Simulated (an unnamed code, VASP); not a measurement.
**Sn in VASP and in the unnamed code**

INCAR

```
  ALGO = Fast
  EDIFF = 1E-7
  ENCUT = 520
  GGA = PE
  ISIF = 2
  ISMEAR = 0
  IVDW = 12
  LASPH = T
  LCHARG = F
  LREAL = F
  LWAVE = F
  NBANDS = 13
  NELM = 100
  PREC = Accurate
  SIGMA = 0.15
```

Contents of KPOINTS:

```
k-points
0
Gamma
  24 24 24
```

The input POSCAR:

```
Sn
1.0
   -1.8245828039      1.8247982435      2.0807911174
    1.8245828039     -1.8247982435      2.0807911174
    1.8245828039      1.8247982435     -2.0807911174
Sn
1
Direct
    0.0000000000      0.0000000000      0.0000000000
```

Input for the unnamed code:

```yaml
crystal:
  lattice:
    - [-1.8245828039, 1.8247982435, 2.0807911174]
    - [1.8245828039, -1.8247982435, 2.0807911174]
    - [1.8245828039, 1.8247982435, -2.0807911174]
  atoms:
    - { symbol: Sn, position: [0.0, 0.0, 0.0] }
basis:
  ecutwfc: 420
kpoints:
  mp_grid: { grid: [24, 24, 24] }
hamiltonian:
  xc: pbe
  dispersion: d3bj
scf:
  occupations: { method: gaussian, width: 0.15 }
output:
  forces: true
  stress: true
  eigenvalues: true
```

Change from the starting cell: strain +0.040 along x and y, -0.040 along z, atoms carried along.

Alike in both runs: task single point; functional PBE; dispersion D3(BJ); k mesh 24 × 24 × 24; occupations gaussian, width 0.15 eV; no spin polarisation.

```csv
,VASP,unnamed code
version,VASP 6.6.1,unnamed code
potentials or method,"VASP PAW PBE potentials, release 64 (Sn_d)","scalar-relativistic, plane waves, PAW"
plane-wave cutoff (eV),520,420
valence electrons in the cell,14,14
```

VASP gave:

```
gap on the k mesh at the Fermi level (eV)                     : none
pressure (GPa)                                                : -2.1
traceless stress, the component that is largest in VASP (GPa) : 0.35
```

Q: Which values does the unnamed code return?

A: gap on the k mesh at the Fermi level (eV): none; pressure (GPa): -2.0; traceless stress, the component that is largest in VASP (GPa): 0.35.

A gap of «none» marks a metal or a gap that the smearing closes.

Run times:

- unnamed code: 12 s of wall time on 2 threads of an Arm Neoverse V2, started by `dft run input.yaml --threads 2 --pin off --max-ram 5120MiB --backend cpu --events-out ev --progress --plain --runs-dir out`.

Each time is that of a single run on a host shared with other jobs, which can slow it. A run may also have computed things that aren't shown. The unnamed code was a development build.
